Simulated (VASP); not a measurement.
A run of VASP 6.6.1 is set up as follows.

Contents of INCAR:

```
  PREC = Accurate
  ENCUT = 400
  EDIFF = 1E-6
  ISMEAR = -1
  SIGMA = 0.1
  LREAL = False
  LASPH = True
  NELM = 120
  ALGO = Normal
  ISIF = 2
  LWAVE = False
  LCHARG = True
  GGA = PE
  LELF = True
  LVHAR = True
  NBANDS = 66
  NELECT = 106.0
  GGA_COMPAT = False
```

File KPOINTS:

```
Automatic mesh
0
Gamma
  3 3 2
  0 0.5 0.5
```

File POSCAR:

```
Ga4H4Cl7
1.0
    6.2521550000     -0.0236830000      0.0153530000
    3.1488580000     -5.9883980000     -0.0288130000
    0.5877870000     -0.0627450000     -9.8427800000
Ga Cl H
4 7 4
Direct
    0.2800970000      0.7996040000      0.4312420000
    0.9615010000      0.7366410000      0.0791660000
    0.6562370000      0.2687820000      0.5724130000
    0.0569220000      0.3230990000      0.9146790000
    0.9307900000      0.7846830000      0.4179250000
    0.2418370000      0.7804510000      0.0804160000
    0.7609690000      0.2192920000      0.9259340000
    0.4582350000      0.6393300000      0.6392240000
    0.9338770000      0.6255060000      0.8585860000
    0.5542590000      0.3699780000      0.3483770000
    0.0717860000      0.3772900000      0.1543120000
    0.4082360000      0.8744750000      0.3678510000
    0.7220180000      0.8559930000      0.1360380000
    0.6154230000      0.0831730000      0.6220930000
    0.2780890000      0.1061290000      0.8610790000
```

Potentials or basis: VASP PAW PBE potentials, release 64 (Ga_d, Cl, H).

Launch:

```bash
$ cat potpaw_PBE.64/Ga_d/POTCAR potpaw_PBE.64/Cl/POTCAR potpaw_PBE.64/H/POTCAR > POTCAR
$ mpirun -np 1 vasp_std > vasp.out
```

(1) Predict the largest force.

Answers

(1) 8.362 eV/Å.

Caveat: the cell carries a net charge on a neutralising background, which shifts energy and pressure.

Run time: the PBE single point behind this (15 atoms in its input) took 4.4 min (wall time) on one MPI rank of Intel Xeon (Emerald Rapids). The host was shared with other jobs, which can slow a run.
